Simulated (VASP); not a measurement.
**Au: single point with PBE**

Au:

```
Au
1.0
     2.84080    0.00000    0.00000
    -1.42040    2.46020    0.00000
     0.00000    0.00000    4.78038
Au
2
Cartesian
  0.0000 1.6401 3.5853
  1.4204 0.8201 1.1951
```

This isn't the form of Au at room conditions, which is fcc.

```json
{"Program": "VASP 6.6.1", "Task": "single point", "Functional": "PBE", "Potentials or basis": "VASP PAW PBE potentials, release 64 (Au)", "Cutoff": "520 eV", "k mesh": "18 × 18 × 10", "Occupations": "fermi-dirac, width 0.05 eV", "Spin": "no spin polarisation"}
```

```
Pressure               : 12.5 GPa
Band gap on the k mesh : zero (bands 11 and 12 overlap by 7.14 eV)
```

Stress tensor (GPa, compression positive):
```
12.90  0.00  0.00
 0.00 12.90  0.00
 0.00  0.00 11.79
```

Levels at points of the mesh, in eV from the Fermi level:
```tsv
k point	band 9	band 10	band 11	band 12	band 13	band 14
(0.00, 0.00, 0.00)	-3.62	-2.21	-2.21	-1.24	2.77	14.60
(0.50, 0.00, 0.00)	-1.87	-1.68	0.40	1.67	5.83	7.37
(0.00, 0.00, 0.50)	-2.69	-2.69	-2.69	-2.69	10.74	10.74
(0.50, 0.00, 0.50)	-1.76	-1.76	0.43	0.43	4.12	4.12
```

Run time: 32 s on 1 thread of Intel(R) Xeon(R) 6975P-C (Granite Rapids) (shared host), peak memory 0.24 GiB.

Caveat: the cell stands under pressure; spin-orbit coupling is left out, which moves the levels of the heavy elements.
